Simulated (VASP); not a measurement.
**AgAu: single point with LDA**

The system is AgAu.

```
Ag Au
1.0
     1.42603    0.82332    4.62821
    -1.42603    0.82332    4.62821
     0.00000   -1.64663    4.62821
Ag Au
1 1
Direct
  0.00000 0.00000 0.00000
  0.50000 0.50000 0.50000
```

- Program: VASP 6.6.1
- Task: single point
- Functional: LDA
- Potentials or basis: VASP PAW LDA potentials, release 64 (Ag, Au)
- Cutoff: 500 eV
- k mesh: 10 × 10 × 10
- Occupations: methfessel-paxton, width 0.05 eV
- Spin: no spin polarisation

```yaml
Pressure: 0.4 GPa
Band_gap_on_the_k_mesh: zero (bands 11 and 12 overlap by 6.06 eV)
```

Stress tensor (GPa, compression positive):
```
0.54 0.00 0.00
0.00 0.54 0.00
0.00 0.00 0.00
```

Levels at points of the mesh, in eV from the Fermi level:
```csv
k point,band 8,band 9,band 10,band 11,band 12,band 13,band 14,band 15
"(0.00, 0.00, 0.00)",-3.55,-3.55,-2.34,-2.34,-0.80,3.75,14.45,15.38
"(0.50, 0.00, 0.00)",-3.55,-2.89,-1.81,0.79,1.30,5.95,6.02,11.29
"(0.50, 0.50, 0.00)",-2.32,-2.04,-1.77,-0.87,1.21,3.38,6.97,10.38
"(0.50, 0.50, 0.50)",-4.53,-3.70,-3.70,-3.01,-3.01,11.28,12.00,15.50
```

Run time: 2.9 min on 1 thread of Intel(R) Xeon(R) Processor (Emerald Rapids) (shared host), peak memory 0.22 GiB.

Caveat: spin-orbit coupling is left out, which moves the levels of the heavy elements.
